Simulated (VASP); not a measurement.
Set up this calculation in VASP 6.6.1, as the native input.

```yaml
Task: single point
Functional: LDA
Potentials_or_basis: VASP PAW LDA potentials, release 64 (Na_pv, Hg)
Cutoff: 500 eV
k_mesh: 4 × 4 × 4
Occupations: gaussian, width 0.05 eV
Spin: no spin polarisation
Dipole_correction: no
Further_INCAR_settings: ALGO = Normal; EDIFF = 1e-06; NBANDS = 30
```

The structure of NaHg3 lies in POSCAR:

```
NaHg3
1.0
    5.6308237082      0.0000000000      0.0000000000
    0.0000000000      5.6308237082      0.0000000000
    0.0000000000      0.0000000000      5.6308237082
Na Hg
1 3
Direct
    0.0000000000      0.0000000000      0.0000000000
    0.5000000000      0.0000000000      0.0000000000
    0.0000000000      0.0000000000      0.5000000000
    0.0000000000      0.5000000000      0.0000000000
```

One way to write it, as run:

INCAR

```
ALGO = Normal ; EDIFF = 1E-6
ENCUT = 500 ; GGA = CA
GGA_COMPAT = False ; ISIF = 2
ISMEAR = 0 ; LASPH = True
LCHARG = False ; LREAL = False
LWAVE = False ; NBANDS = 30
NELM = 120 ; PREC = Accurate
SIGMA = 0.05
```

KPOINTS

```
k-points
0
Gamma
  4 4 4
```

Potentials or basis: VASP PAW LDA potentials, release 64 (Na_pv, Hg).

Launch:

```sh
$ cat potpaw_LDA.64/Na_pv/POTCAR potpaw_LDA.64/Hg/POTCAR > POTCAR
$ mpirun -np 1 vasp_std > vasp.out
```

It gave:

```json
{
  "Pressure": "0.0 GPa",
  "Band gap on the k mesh": "zero (an odd number of electrons rules out a gap without spin polarisation)"
}
```

Caveat: spin-orbit coupling is left out, which moves the levels of the heavy elements.

Wall time 45 s on 1 thread of Intel Xeon 8481C (shared host), peak memory 0.22 GiB.
